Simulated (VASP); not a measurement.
Runs of VASP 6.6.1 on MoS2. The structure is that of space group C2/m (No. 12), or close to it. The cells are those of the table. 

```csv
cell,gap on the mesh (eV),pressure (GPa),largest force (eV/Å)
"a = 3.080, b = 3.080, c = 17.667 Å, angles 81.2, 81.2, 60.0°, 9 atoms",none,0.5,0.33
"a = 3.080, b = 3.080, c = 17.830 Å, angles 83.8, 83.8, 60.0°, 9 atoms",none,0.5,0.42
"a = 3.080, b = 3.080, c = 18.354 Å, angles 76.7, 76.7, 60.0°, 9 atoms",none,-0.2,0.11
"a = 3.080, b = 3.080, c = 17.397 Å, angles 88.7, 88.7, 60.0°, 9 atoms",none,0.2,0.19
"a = 3.080, b = 3.080, c = 17.533 Å, angles 83.7, 83.7, 60.0°, 9 atoms",none,(a),1.08
"a = 3.080, b = 3.080, c = 17.741 Å, angles 86.3, 86.3, 60.0°, 9 atoms",none,0.5,0.41
```

Alike in all rows: task single point; level PBEsol+D3(BJ); potentials or basis VASP PAW PBE potentials, release 64 (Mo_sv, S); no spin polarisation; k mesh 14 × 14 × 3; cutoff (eV) 520; smearing gaussian 0.15 eV.

Estimate the missing entries.

(a) 1.4.

Caveats: the PAW data sets were made with another functional, which shifts forces and pressure a little.

A k mesh can miss the band edges, and the runs leave out spin-orbit coupling on Mo.

A gap of «none» marks levels without a gap at the run's occupations.

Time and hardware: 6 timed runs behind this (PBEsol+D3(BJ) single point; inputs of 9 atoms) took 8.4 to 12 min of wall time each (median 10 min), on one MPI rank of AMD EPYC 9R45 (Zen 5) or Intel Xeon 6975P-C (Granite Rapids). Launch command: `mpirun -np 1 vasp_std > vasp.out`. The hosts were shared with other jobs, which can slow a run.
